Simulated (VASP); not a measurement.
TePb:

```xyz
2
Lattice="0.0000 3.2848 3.2848 3.2848 0.0000 3.2848 3.2848 3.2848 0.0000" Properties=species:S:1:pos:R:3 pbc="T T T"
Te    3.2848    3.2848    3.2848
Pb    0.0000    0.0000    0.0000
```

Base run:

```yaml
Program: VASP 6.6.1
Functional: PBE
Potentials_or_basis: VASP PAW PBE potentials, release 64 (Te, Pb_d)
Cutoff: 500 eV
k_mesh: 6 × 6 × 6
Occupations: gaussian, width 0.05 eV
Spin: no spin polarisation
```

Its results: band gap on the k mesh 0.83 eV; pressure -0.1 GPa.

Q: The run is repeated on the same cell with these changes: functional from PBE to r2SCAN; cutoff from 500 eV to 550 eV. What comes out?

A: Band gap on the k mesh 1.12 eV; pressure -0.6 GPa.

Caveats: spin-orbit coupling is left out, which moves the levels of the heavy elements; the PAW data sets were made with another functional, which shifts forces and pressure a little (at least some runs).

A k mesh can miss the band edges.

Wall-clock times with 2 atoms in the input: PBE single point, 20 s; r2SCAN single point, 90 s. They ran on one MPI rank of Intel Xeon 8481C. Launch command: `mpirun -np 1 vasp_std > vasp.out`. This isn't a like-for-like benchmark. The hosts were shared, so the times are rough.
